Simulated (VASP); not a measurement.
Input of a VASP 6.6.1 run:

The input INCAR:

```
  PREC = Accurate
  ENCUT = 520
  EDIFF = 1E-6
  ISMEAR = 0
  SIGMA = 0.1
  LREAL = F
  LASPH = T
  NELM = 80
  ALGO = Fast
  ISIF = 2
  LWAVE = F
  LCHARG = F
  GGA = PS
  NBANDS = 34
```

File KPOINTS:

```
regular mesh
0
Gamma
  10 10 10
```

File POSCAR:

```
CoSn3
1.0
    4.2771191833      0.0000000000      0.0000000000
    0.0000000000      4.2771191833      0.0000000000
    0.0000000000      0.0000000000      4.2771191833
Sn Co
3 1
Direct
    0.0000000000      0.5000000000      0.5000000000
    0.5000000000      0.0000000000      0.5000000000
    0.5000000000      0.5000000000      0.0000000000
    0.0000000000      0.0000000000      0.0000000000
```

Potentials or basis: VASP PAW PBE potentials, release 64 (Sn_d, Co).

Command:

```sh
$ cat potpaw_PBE.64/Sn_d/POTCAR potpaw_PBE.64/Co/POTCAR > POTCAR
$ mpirun -np 1 vasp_std > vasp.out
```

Q: Estimate the band gap on the k mesh.

A: Zero (an odd number of electrons rules out a gap without spin polarisation).

Q: What does it give for the pressure?

A: 6.0 GPa.

Caveat: the cell stands under pressure; the PAW data sets were made with another functional, which shifts forces and pressure a little; spin-orbit coupling is left out, which moves the levels of the heavy elements; the run has no spin polarisation. Spin polarisation is off, so any magnetic state and its effect on volume and gap are missing.

The PBEsol single point behind this (4 atoms in its input) took 76 s (wall time) on one MPI rank of AMD EPYC 9R45 (Zen 5). The host was shared with other jobs, which can slow a run.
